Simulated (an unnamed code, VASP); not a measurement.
**BaO: VASP beside the unnamed code**

The input POSCAR:

```
BaO
1.0
    0.0000000000      2.7500000000      2.7500000000
    2.7500000000      0.0000000000      2.7500000000
    2.7500000000      2.7500000000      0.0000000000
Ba O
1 1
Direct
    0.0000000000      0.0000000000      0.0000000000
    0.5000000000      0.5000000000      0.5000000000
```

File INCAR.step1:

```
ALGO = Normal
EDIFF = 1E-5
ENCUT = 660
GGA = PE
GGA_COMPAT = False
ISMEAR = -1
LASPH = True
LCHARG = False
LREAL = False
LWAVE = True
NBANDS = 15
NELM = 120
PREC = Accurate
SIGMA = 0.05
```

Contents of INCAR.step2:

```
ALGO = Normal
EDIFF = 1E-6
ENCUT = 660
GGA_COMPAT = False
ISIF = 2
ISMEAR = -1
ISTART = 1
LASPH = True
LCHARG = True
LELF = True
LMIXTAU = True
LREAL = False
LVHAR = True
LWAVE = False
METAGGA = R2SCAN
NBANDS = 15
NELM = 120
PREC = Accurate
SIGMA = 0.05
```

File KPOINTS:

```
k-points
0
Gamma
  8 8 8
```

Contents of input.yaml:

```yaml
crystal:
  lattice:
    - [0.0, 2.75, 2.75]
    - [2.75, 0.0, 2.75]
    - [2.75, 2.75, 0.0]
  atoms:
    - { symbol: Ba, position: [0.0, 0.0, 0.0] }
    - { symbol: O, position: [0.5, 0.5, 0.5] }
hamiltonian:
  xc: r2scan
  pseudopotentials: { kind: paw }
kpoints:
  mp_grid: { grid: [8, 8, 8] }
scf:
  occupations: { method: fermi_dirac, width: 0.05 }
output:
  forces: true
  stress: true
  eigenvalues: true
```

Alike in both runs: task single point; functional r2SCAN; k mesh 8 × 8 × 8; occupations fermi-dirac, width 0.05 eV; no spin polarisation.

|  | VASP | unnamed code |
| --- | --- | --- |
| version | VASP 6.6.1 | unnamed code |
| potentials or method | VASP PAW PBE potentials, release 64 (Ba_sv, O) | unnamed-code PAW |
| plane-wave cutoff (eV) | 660 | 500 |
| valence electrons in the cell | 16 | 16 |

|  | VASP | unnamed code | unnamed code less VASP |
| --- | --- | --- | --- |
| gap on the k mesh at the Fermi level (eV) | 2.23 | 2.29 | +0.062 |
| least direct gap on the mesh (eV) | 2.23 | 2.29 | +0.062 |
| pressure (GPa) | 3.7 | 1.9 | -1.74 |

VASP's potentials were made for PBE, not for r2SCAN. With one functional, cell and mesh, what is left measures potentials, basis and numerics.

Spin-orbit coupling is off throughout.

Time and hardware:

|  | VASP | unnamed code |
| --- | --- | --- |
| wall time | not given | 2.2 s |
| run on | 1 core | 2 threads |
| processor | Intel Xeon 6975P-C (Granite Rapids) | AMD EPYC 7R43 (Zen 3) |
| launch command | `mpirun -np 1 vasp_std > vasp.out` | `dft run input.yaml --threads 2 --pin off --max-ram 5632MiB --backend cpu --events-out ev --progress --plain --runs-dir out` |

Each run was timed once on a shared host, so it is rough. A time includes anything else that the run computed. The unnamed code was a development build. These times show the scale of the cost.
